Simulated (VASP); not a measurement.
# VN2 (I4/mcm) in VASP: a series of runs, part 2 of 2

VASP 6.6.1. The steps go on from the part before.

## (3) Relaxation of shape and atoms at fixed volume, PBEsol (6.54 Å³/atom)

This run uses another cell than the first one, of 6.54 Å³/atom.

INCAR reads:

```
ALGO = Normal
EDIFF = 1E-6
EDIFFG = -0.01
ENCUT = 600
GGA = PS
IBRION = 2
ISIF = 4
ISMEAR = 0
LASPH = T
LCHARG = F
LREAL = F
LWAVE = F
NELM = 60
NSW = 50
PREC = Accurate
SIGMA = 0.1
```

KPOINTS reads:

```
k-points
0
Gamma
  12 12 12
```

POSCAR reads:

```
VN2
1.0
   -2.0461060781      2.0461060781      2.3421700183
    2.0461060781     -2.0461060781      2.3421700183
    2.0461060781      2.0461060781     -2.3421700183
V N
2 4
Direct
    0.2500000000      0.2500000000      0.0000000000
    0.7500000000      0.7500000000      0.0000000000
    0.1161626708      0.6161626708      0.7323253416
    0.6161626708      0.8838373292      0.5000000000
    0.8838373292      0.3838373292      0.2676746584
    0.3838373292      0.1161626708      0.5000000000
```

Potentials or basis: VASP PAW PBE potentials, release 64 (V_sv, N).

Run with:

```
$ cat potpaw_PBE.64/V_sv/POTCAR potpaw_PBE.64/N/POTCAR > POTCAR
$ mpirun -np 1 vasp_std > vasp.out
```

OUTCAR:

```text
EDIFF = 1E-6
   EDIFFG = -0.01
   ENCUT = 600
   GGA = PS
   IBRION = 2
   ISIF = 4
   ISMEAR = 0
   LASPH = T
   LREAL = F
   NELM = 60
   NSW = 50
   PREC = Accurate

 ion  position               nearest neighbor table
   1  0.250  0.250  0.000-   5 2.02   4 2.02   3 2.02   5 2.02   6 2.02   6 2.02   3 2.02   4 2.02
                             2 2.34   2 2.34   2 2.89   2 2.89   2 2.89   2 2.89
   2  0.750  0.750  0.000-   6 2.02   5 2.02   3 2.02   4 2.02   5 2.02   4 2.02   6 2.02   3 2.02
                             1 2.34   1 2.34   1 2.89   1 2.89   1 2.89   1 2.89
   3  0.116  0.616  0.732-   5 1.34   1 2.02   1 2.02   2 2.02   2 2.02
   4  0.616  0.884  0.500-   6 1.34   2 2.02   1 2.02   2 2.02   1 2.02
   5  0.884  0.384  0.268-   3 1.34   2 2.02   1 2.02   2 2.02   1 2.02
   6  0.384  0.116  0.500-   4 1.34   1 2.02   2 2.02   1 2.02   2 2.02

  LATTYP: Found a body centered tetragonal cell.
 ALAT       =     4.0922121562
 C/A-ratio  =     1.1446962811

  Lattice vectors:

 A1 = (  -2.0461060781,   2.0461060781,   2.3421700183)
 A2 = (   2.0461060781,  -2.0461060781,   2.3421700183)
[... 353 lines left out ...]
  ---------------------------------------------------
  free energy    TOTEN  =       -56.08839424 eV

  energy without entropy =      -56.07999237  energy(sigma->0) =      -56.08419331

 E-fermi :  14.1348     XC(G=0): -14.8507

 val. band max:       14.1298706512   @ k =   0.5000   0.5000   0.5000
 cond. band min:      14.1360657127   @ k =  -0.3333  -0.3333   0.2500
 fundamental gap:      0.0061950616
 Fermi energy:        14.1348185122

 k-point     1 :       0.0000    0.0000    0.0000
  band No.  band energies     occupation
      1     -51.3406      2.00000
      2     -51.0085      2.00000
      3     -25.8920      2.00000
      4     -25.3067      2.00000
      5     -25.3067      2.00000
      6     -25.3056      2.00000
[... 709 lines left out ...]
     26      15.3944      0.00000
     27      16.1186      0.00000

 [... further k-points ...]
[... 5 lines left out ...]
  --------------------------------------------------------------------------------------
  -------------------------------------------------------------------------------------
  Total       14.5765555     14.5765555     14.5775925      0.0000000      0.0000000      0.0000000
  in kB      595.4301124    595.4301124    595.4724723      0.0000000      0.0000000      0.0000000
  external PRESSURE =     595.4442324 kB  Pullay stress =       0.0000000 kB
[... 21 lines left out ...]
  FREE ENERGIE OF THE ION-ELECTRON SYSTEM (eV)
  ---------------------------------------------------
  free  energy   TOTEN  =       -56.0883942391 eV

  energy  without entropy=      -56.0799923724  energy(sigma->0) =      -56.08419331

 reached required accuracy - stopping structural energy minimisation
```

OSZICAR:

```text
N       E                     dE             d eps       ncg     rms          rms(c)
DAV:   1     0.656026257314E+03    0.65603E+03   -0.29561E+04  8810   0.222E+03
DAV:   2     0.159864388907E+02   -0.64004E+03   -0.62309E+03  8897   0.641E+02
DAV:   3    -0.651127217996E+02   -0.81099E+02   -0.79458E+02 10839   0.193E+02
[... 35 lines left out ...]
DAV:   1    -0.560884979900E+02   -0.13824E-03   -0.73405E-03  8910   0.979E-01    0.803E-02
DAV:   2    -0.560884311323E+02    0.66858E-04   -0.41691E-04  9334   0.169E-01    0.476E-02
DAV:   3    -0.560884024707E+02    0.28662E-04   -0.84964E-05 11119   0.912E-02    0.256E-02
DAV:   4    -0.560883945534E+02    0.79173E-05   -0.45614E-05 11236   0.570E-02    0.403E-03
DAV:   5    -0.560883942391E+02    0.31434E-06   -0.21677E-06  6704   0.153E-02
   5 F= -.56088394E+02 E0= -.56084193E+02  d E =-.341844E-04
```

CONTCAR:

```text
VN2
   1.00000000000000
    -2.0474716486517295    2.0474716486517295    2.3390468182175566
     2.0474716486517295   -2.0474716486517295    2.3390468182175566
     2.0474716486517295    2.0474716486517295   -2.3390468182175566
  V               N
     2     4
Direct
     0.2500000000000000    0.2500000000000000    0.0000000000000000
     0.7500000000000000    0.7500000000000000    0.0000000000000000
     0.1169062830616011    0.6169062830616010    0.7338125661232022
     0.6169062830616010    0.8830937169383990    0.5000000000000000
     0.8830937169383990    0.3830937169383989    0.2661874338767977
     0.3830937169383989    0.1169062830616011    0.5000000000000000

  0.00000000E+00  0.00000000E+00  0.00000000E+00
  0.00000000E+00  0.00000000E+00  0.00000000E+00
  0.00000000E+00  0.00000000E+00  0.00000000E+00
  0.00000000E+00  0.00000000E+00  0.00000000E+00
  0.00000000E+00  0.00000000E+00  0.00000000E+00
  0.00000000E+00  0.00000000E+00  0.00000000E+00
```

Wall time 4.1 min (1 thread of Intel Xeon 6975P-C (Granite Rapids), shared host); peak memory 0.29 GiB.

Results:

```
Free energy                  : -56.0884 eV
Energy gained by relaxing    : 0.5 meV/atom
Ionic steps                  : 5
Pressure after relaxing      : 59.5 GPa
Largest force after relaxing : 0.005 eV/Å
Band gap on the k mesh       : zero (bands 23 and 24 overlap by 0.52 eV)
```

Forces in eV/Å, atoms in the order of the input:
```
V    0.000  0.000  0.000
V    0.000  0.000  0.000
N    0.004  0.004  0.000
N   -0.004  0.004  0.000
N   -0.004 -0.004  0.000
N    0.004 -0.004  0.000
```

The path:
```
step  energy change (eV)  largest force (eV/Å)  pressure (GPa)  volume (Å³)
   1              0.0000                0.3254           60.08        39.22
   2              0.0147                0.7470           58.48        39.22
   3             -0.0031                0.0067           59.54        39.22
   4             -0.0031                0.0006           59.58        39.22
   5             -0.0032                0.0050           59.54        39.22
```

Final structure:
```
CELL_PARAMETERS angstrom
-2.04747 2.04747 2.33905
2.04747 -2.04747 2.33905
2.04747 2.04747 -2.33905
ATOMIC_POSITIONS crystal
V 0.25000 0.25000 0.00000
V 0.75000 0.75000 0.00000
N 0.11691 0.61691 0.73381
N 0.61691 0.88309 0.50000
N 0.88309 0.38309 0.26619
N 0.38309 0.11691 0.50000
```

Caveat: the PAW data sets were made with another functional, which shifts forces and pressure a little; the run has no spin polarisation. With open d or f shells a metallic result of PBEsol can be an artefact of self-interaction; +U or a hybrid may open a gap.
